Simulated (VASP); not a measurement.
Wanted: the native input for a VASP 6.6.1 run.

```yaml
Task: single point
Functional: PBE
Dispersion: D3(BJ)
Potentials_or_basis: VASP PAW PBE potentials, release 64 (Ta_pv, O)
Cutoff: 520 eV
k_mesh: 9 × 9 × 1
Occupations: gaussian, width 0.1 eV
Spin: collinear spin
Starting_moments: "[0.0, 0.0, 0.0, 2.0] μB"
Dipole_correction: yes
Further_INCAR_settings: ALGO = Normal; EDIFF = 1e-06; NBANDS = 26; NELMDL = -8
```

The structure of TaO3 lies in POSCAR:

```
TaO3
1.0
    3.0283507987      0.0000000000      0.0000000000
   -1.5141753994      2.6226287233      0.0000000000
    0.0000000000      0.0000000000     19.2525760668
Ta O
1 3
Direct
    0.0000000000      0.0000000000      0.2662650450
    0.3333333333      0.6666666667      0.3247656856
    0.6666666667      0.3333333333      0.2077644044
    0.5555555556      0.4444444444      0.3824203079
```

One way to write it, as run:

INCAR

```
SYSTEM = TaO3
PREC = Accurate ; ENCUT = 520
EDIFF = 1E-6 ; ISMEAR = 0
SIGMA = 0.1 ; LREAL = .False.
LASPH = .True. ; NELM = 200
ALGO = Normal ; ISIF = 2
LWAVE = .False. ; LCHARG = .False.
ISPIN = 2 ; MAGMOM = 0 0 0 2
LORBIT = 11 ; LMAXMIX = 4
LDIPOL = .True. ; IDIPOL = 3
DIPOL = 0.5 0.5 0.295 ; GGA = PE
IVDW = 12 ; NBANDS = 26
GGA_COMPAT = .False. ; NELMDL = -8
```

KPOINTS

```
Automatic mesh
0
Gamma
  9 9 1
  0 0 0
```

Potentials or basis: VASP PAW PBE potentials, release 64 (Ta_pv, O).

Command:

```sh
$ cat potpaw_PBE.64/Ta_pv/POTCAR potpaw_PBE.64/O/POTCAR > POTCAR
$ mpirun -np 1 vasp_std > vasp.out
```

Results of the run:

- Largest force: 2.454 eV/Å
- Net moment: 0.69 μB per cell
- Site moments: Ta +0.27; O +0.01, +0.03, +0.26 μB
- Valence electrons inside the program's atomic spheres: Ta 8.83; O 5.00, 5.03, 4.72
- Dispersion energy per atom: -0.139 eV

Caveat: a moment this small can come from the mesh or the smearing.

It took 12 min on 1 thread of Oxide Virtual Turin-like Processor (shared host), peak memory 0.39 GiB.
